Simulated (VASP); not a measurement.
# SiO2 (Ibam) in VASP: notebook, part 2 of 2

VASP 6.6.1. The steps go on from the part before.

## 3. Single point, HSE06

Input file POSCAR:

```
SiO2
1.0
   -2.8058995024      2.8087755226      2.3452081679
    2.8058995024     -2.8087755226      2.3452081679
    2.8058995024      2.8087755226     -2.3452081679
Si O
2 4
Direct
    0.2500000000      0.2500000000      0.0000000000
    0.7500000000      0.7500000000      0.0000000000
    0.1473070228      0.8524439467      0.9997509695
    0.6473070228      0.6475560533      0.2948630761
    0.3526929772      0.3524439467      0.7051369239
    0.8526929772      0.1475560533      0.0002490305
```

Input file INCAR.step1:

```
PREC = Accurate ; ENCUT = 520
EDIFF = 1E-5 ; ISMEAR = 0
SIGMA = 0.01 ; LREAL = False
LASPH = True ; NELM = 120
ALGO = Normal ; ISIF = 2
LWAVE = True ; LCHARG = False
GGA = PE ; NBANDS = 25
GGA_COMPAT = False
```

Input file INCAR.step2:

```
PREC = Accurate ; ENCUT = 520
EDIFF = 1E-6 ; ISMEAR = 0
SIGMA = 0.01 ; LREAL = False
LASPH = True ; NELM = 120
ALGO = Normal ; ISIF = 2
LWAVE = False ; LCHARG = False
GGA = PE ; LHFCALC = True
HFSCREEN = 0.2079 ; PRECFOCK = Normal
ISTART = 1 ; NBANDS = 25
GGA_COMPAT = False
```

Input file KPOINTS:

```
Automatic mesh
0
Gamma
  4 4 4
```

Potentials or basis: VASP PAW PBE potentials, release 64 (Si, O).

Run with:

```sh
$ cat potpaw_PBE.64/Si/POTCAR potpaw_PBE.64/O/POTCAR > POTCAR
$ cp INCAR.step1 INCAR
$ mpirun -np 1 vasp_std > vasp.out
$ cp INCAR.step2 INCAR
$ mpirun -np 1 vasp_std > vasp.out
```

OUTCAR:

```text
PREC = Accurate
   ENCUT = 520
   EDIFF = 1E-6
   ISMEAR = 0
   LREAL = False
   LASPH = True
   NELM = 120
   ISIF = 2
   GGA = PE
   LHFCALC = True
   HFSCREEN = 0.2079
   PRECFOCK = Normal
   ISTART = 1

 ion  position               nearest neighbor table
   1  0.250  0.250  0.000-   6 1.66   5 1.66   3 1.66   4 1.66   2 2.35   2 2.35
   2  0.750  0.750  0.000-   3 1.66   4 1.66   5 1.66   6 1.66   1 2.35   1 2.35
   3  0.147  0.852  1.000-   2 1.66   1 1.66
   4  0.647  0.648  0.295-   2 1.66   1 1.66
   5  0.353  0.352  0.705-   1 1.66   2 1.66
   6  0.853  0.148  0.000-   1 1.66   2 1.66

  LATTYP: Found a body centered orthorhombic cell.
 ALAT       =     4.6904163358
 B/A-ratio  =     1.1964394209
 C/A-ratio  =     1.1976657599

  Lattice vectors:

 A1 = (   2.8058995024,  -2.8087755226,   2.3452081679)
 A2 = (  -2.8058995024,  -2.8087755226,  -2.3452081679)
 A3 = (   2.8058995024,   2.8087755226,  -2.3452081679)

Analysis of symmetry for initial positions (statically):
=====================================================================
 Subroutine PRICEL returns:
 Original cell was already a primitive cell.

 Routine SETGRP: Setting up the symmetry group for a
 body centered orthorhombic supercell.

 Subroutine GETGRP returns: Found  8 space group operations
 (whereof  4 operations were pure point group operations)
 out of a pool of  8 trial point group operations.

The static configuration has the point symmetry C_2h.
 The point group associated with its full space group is D_2h.

Analysis of symmetry for dynamics (positions and initial velocities):
=====================================================================
 Subroutine PRICEL returns:
 Original cell was already a primitive cell.

 Routine SETGRP: Setting up the symmetry group for a
 body centered orthorhombic supercell.

[... 133 lines left out ...]
   PRECFOCK=normal    Normal, Fast or Accurate (Low or Medium for compatibility)
   ENCUT4O =  -1.0   cutoff for four orbital integrals eV
   NKREDX  =     1    reduce k-point grid by
   NKREDY  =     1    reduce k-point grid by
   NKREDZ  =     1    reduce k-point grid by
   AEXX    =    0.2500 exact exchange contribution
   HFSCREEN=    0.2079 screening length (either q_TF or 0.3 A-1)
   HFSCREENC=   0.2079 screening length for correlation (either q_TF or 0.3 A-1)
   ENCUTFOCK=  -1.0 apply spherical cutoff to Coloumb kernel
   IVDW    =     0    specifies the selected vdW correction
   LEPSILON=     F    determine dielectric tensor
   LRPA    =     F    only Hartree local field effects (RPA)
 non-spin polarized calculation
 Gauss-broadening in eV      SIGMA  =   0.01
  energy-cutoff  :      520.00
  volume of cell :       73.93
 maximum number of plane-waves:      2008
 NGX is ok and might be reduce to    36

 number of electron      32.0000000 magnetization

 Free energy of the ion-electron system (eV)
  ---------------------------------------------------
  ext. energy  EPLUGINS =         0.00000000
  ---------------------------------------------------
  free energy    TOTEN  =       -55.55667496 eV

  energy without entropy =      -55.55667496  energy(sigma->0) =      -55.55667496

 E-fermi :   0.2428     XC(G=0):  -7.7141

 val. band max:        0.1401475866   @ k =   0.5000   0.5000   0.5000
 cond. band min:       6.9634979054   @ k =   0.0000   0.0000   0.0000
 fundamental gap:      6.8233503188
 Fermi energy:         0.2428086130

 k-point     1 :       0.0000    0.0000    0.0000
  band No.  band energies     occupation
      1     -21.6657      2.00000
      2     -19.7880      2.00000
      3     -18.4301      2.00000
      4     -18.4287      2.00000
      5      -7.0058      2.00000
      6      -5.5758      2.00000
[... 493 lines left out ...]
     24      14.1818      0.00000
     25      15.5115      0.00000

------------------------ aborting loop because EDIFF is reached ----------------------------------------

  FORCE on cell =-STRESS in cart. coord.  units (eV):
  Direction    XX          YY          ZZ          XY          YZ          ZX
  --------------------------------------------------------------------------------------
  -------------------------------------------------------------------------------------
  Total        0.4348639      0.4360273      0.4263550     -0.0000000      0.0000000      0.0000000
  in kB        9.4239597      9.4491721      9.2395630     -0.0000000      0.0000000      0.0000000
  external PRESSURE =       9.3708983 kB  Pullay stress =       0.0000000 kB

 VOLUME and BASIS-vectors are now :
 -----------------------------------------------------------------------------
  energy-cutoff  :      520.00
  volume of cell :       73.93
      direct lattice vectors                 reciprocal lattice vectors
    -2.805899502  2.808775523  2.345208168     0.000000000  0.178013514  0.213200690
     2.805899502 -2.808775523  2.345208168     0.178195976  0.000000000  0.213200690
     2.805899502  2.808775523 -2.345208168     0.178195976  0.178013514  0.000000000

 POSITION                                       TOTAL-FORCE (eV/Angst)
 -----------------------------------------------------------------------------------
      0.00000      0.00000      1.17260        -0.000000      0.000000     -0.000000
      0.00000      0.00000      3.51781        -0.000000      0.000000     -0.000000
      4.78374      0.82750      0.00000         0.152174     -0.151211     -0.000000
      0.82805      0.82750      2.34521        -0.152174     -0.151211     -0.000000
      1.97784      1.98127      0.00000         0.152174      0.151211      0.000000
     -1.97784      1.98127      2.34521        -0.152174      0.151211     -0.000000
 -----------------------------------------------------------------------------------
    total drift:                               -0.000000     -0.000001     -0.000002

  FREE ENERGIE OF THE ION-ELECTRON SYSTEM (eV)
  ---------------------------------------------------
  free  energy   TOTEN  =       -55.5566749645 eV

  energy  without entropy=      -55.5566749645  energy(sigma->0) =      -55.55667496
```

OUTCAR.step1:

```text
PREC = Accurate
   ENCUT = 520
   EDIFF = 1E-5
   ISMEAR = 0
   LREAL = False
[... 736 lines left out ...]
      4.78374      0.82750      0.00000        -0.445479      0.445845      0.000000
      0.82805      0.82750      2.34521         0.445479      0.445845     -0.000000
      1.97784      1.98127      0.00000        -0.445479     -0.445845      0.000000
     -1.97784      1.98127      2.34521         0.445479     -0.445845     -0.000000
 -----------------------------------------------------------------------------------
    total drift:                               -0.000000     -0.000000     -0.000000

  FREE ENERGIE OF THE ION-ELECTRON SYSTEM (eV)
  ---------------------------------------------------
  free  energy   TOTEN  =       -44.8627154842 eV

  energy  without entropy=      -44.8627154842  energy(sigma->0) =      -44.86271548
```

OSZICAR.step1:

```text
N       E                     dE             d eps       ncg     rms          rms(c)
DAV:   1     0.153851387366E+03    0.15385E+03   -0.16402E+04   900   0.118E+03
DAV:   2    -0.406151088038E+02   -0.19447E+03   -0.18603E+03  1215   0.267E+02
DAV:   3    -0.502210534981E+02   -0.96059E+01   -0.95636E+01  1145   0.601E+01
DAV:   4    -0.503059285886E+02   -0.84875E-01   -0.84830E-01  1044   0.645E+00
DAV:   5    -0.503069601475E+02   -0.10316E-02   -0.10314E-02  1071   0.695E-01    0.190E+01
DAV:   6    -0.449024599813E+02    0.54045E+01   -0.16203E+01  1018   0.261E+01    0.942E+00
DAV:   7    -0.448686920972E+02    0.33768E-01   -0.51384E-01  1004   0.450E+00    0.355E+00
DAV:   8    -0.448549872851E+02    0.13705E-01   -0.54236E-02  1126   0.187E+00    0.115E+00
DAV:   9    -0.448617877908E+02   -0.68005E-02   -0.18014E-02   916   0.102E+00    0.274E-01
DAV:  10    -0.448626262303E+02   -0.83844E-03   -0.21113E-03  1044   0.300E-01    0.895E-02
DAV:  11    -0.448626947604E+02   -0.68530E-04   -0.24062E-04   963   0.119E-01    0.431E-02
DAV:  12    -0.448627137488E+02   -0.18988E-04   -0.24278E-05   883   0.350E-02    0.429E-03
DAV:  13    -0.448627154842E+02   -0.17353E-05   -0.22400E-06   787   0.111E-02
   1 F= -.44862715E+02 E0= -.44862715E+02  d E =-.461326E-25
```

Wall time 61 min (1 thread of Intel Xeon Platinum 8375C at 2.90GHz (Ice Lake), shared host); peak memory 0.33 GiB.

What came out:

```yaml
Free_energy: -55.5567 eV
Pressure: 0.9 GPa
Largest_force: 0.215 eV/Å
Band_gap_on_the_k_mesh: 6.82 eV (least direct gap 7.37 eV)
```

Forces in eV/Å, atoms in the order of the input:
```
Si   0.000  0.000  0.000
Si   0.000  0.000  0.000
O    0.152 -0.151  0.000
O   -0.152 -0.151  0.000
O    0.152  0.151  0.000
O   -0.152  0.151  0.000
```

Levels at points of the mesh, in eV from the valence-band top:
```tsv
k point	band 13	band 14	band 15	band 16	band 17	band 18	band 19	band 20
(0.00, 0.00, 0.00)	-1.12	-0.85	-0.55	-0.55	6.82	11.61	11.62	12.92
(0.50, 0.00, 0.00)	-1.22	-1.22	-1.12	-1.12	10.48	10.48	11.01	11.01
(0.00, 0.50, 0.00)	-1.22	-1.22	-1.12	-1.12	10.48	10.48	11.01	11.01
(0.50, 0.50, 0.00)	-1.84	-1.24	-0.51	-0.36	8.55	11.03	11.47	12.14
(0.50, 0.50, 0.50)	-2.77	-1.17	-1.17	0.00	9.95	10.61	10.84	10.84
```

Caveat: the k points lie up to 0.44 Å⁻¹ apart; the PAW data sets were made with another functional, which shifts forces and pressure a little. A k mesh can miss the band edges.
